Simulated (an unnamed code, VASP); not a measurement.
Cs in VASP and in the unnamed code

Contents of INCAR:

```
SYSTEM = Cs
ALGO = Normal
EDIFF = 1E-6
EDIFFG = -0.01
ENCUT = 600
GGA = RP
IBRION = 2
ISIF = 3
ISMEAR = -1
LASPH = .True.
LCHARG = .False.
LREAL = .False.
LWAVE = .False.
NELM = 60
NSW = 60
PREC = Accurate
SIGMA = 0.05
```

Contents of KPOINTS:

```
k-points
0
Gamma
  7 7 7
  0 0 0
```

Contents of POSCAR:

```
Cs
1.0
   -2.7500754600      2.7500754600      4.0972389800
    2.7500754600     -2.7500754600      4.0972389800
    2.7500754600      2.7500754600     -4.0972389800
Cs
1
Direct
    0.0000000000      0.0000000000      0.0000000000
```

input.yaml

```yaml
crystal:
  lattice:
    - [-2.75007546, 2.75007546, 4.09723898]
    - [2.75007546, -2.75007546, 4.09723898]
    - [2.75007546, 2.75007546, -4.09723898]
  atoms:
    - { symbol: Cs, position: [0.0, 0.0, 0.0] }
hamiltonian:
  xc: rpbe
  pseudopotentials: { kind: paw }
kpoints:
  mp_grid: { grid: [7, 7, 7] }
scf:
  occupations: { method: fermi_dirac, width: 0.05 }
output:
  forces: true
  stress: true
  eigenvalues: true
  write_density: true
  write_potential: true
  elf: true
  volumetric_format: npy
relax:
  f_tol: 0.01
  max_steps: 40
  cell: { stress_tol: 0.05 }
```

Alike in both runs: task relaxation of cell and atoms; functional RPBE; k mesh 7 × 7 × 7; occupations fermi-dirac, width 0.05 eV; no spin polarisation.

|  | VASP | unnamed code |
| --- | --- | --- |
| version | VASP 6.6.1 | unnamed code |
| potentials or method | VASP PAW PBE potentials, release 64 (Cs_sv) | unnamed-code PAW |
| plane-wave cutoff (eV) | 600 | 420 |
| valence electrons in the cell | 9 | 9 |

The unnamed code gave:

```
gap on the k mesh at the Fermi level, each at its own relaxed structure (eV)  : none
relaxed volume (Å³/atom)                                                      : 131.18
relaxed length of the cell vector where the two differ most in proportion (Å) : 5.735
```

Question: What did VASP give for the same quantities?

Answer: gap on the k mesh at the Fermi level, each at its own relaxed structure (eV): none; relaxed volume (Å³/atom): 131.00; relaxed length of the cell vector where the two differ most in proportion (Å): 5.701.

VASP's potentials were made for PBE, not for RPBE. A gap of «none» marks a metal or a gap that the smearing closes.

Spin-orbit coupling is off throughout. Noted on the unnamed code's run: the plane-wave basis is chosen anew once the cell has moved, so the energies of steps on either side of that aren't comparable.

How long it took:

|  | VASP | unnamed code |
| --- | --- | --- |
| wall time | not given | 7.2 s |
| run on | 1 core | 2 threads |
| processor | Intel Xeon Platinum 8259CL (Skylake/Cascade Lake) | Arm Neoverse V1 |
| launch command | `mpirun -np 1 vasp_std > vasp.out` | `dft run input.yaml --threads 2 --pin off --max-ram 5632MiB --backend cpu --events-out ev --progress --plain --runs-dir out` |

Each run was timed once on a host shared with other jobs, which can slow it. The unnamed code's time covers its whole relaxation, of 4 steps. The unnamed code was a development build.
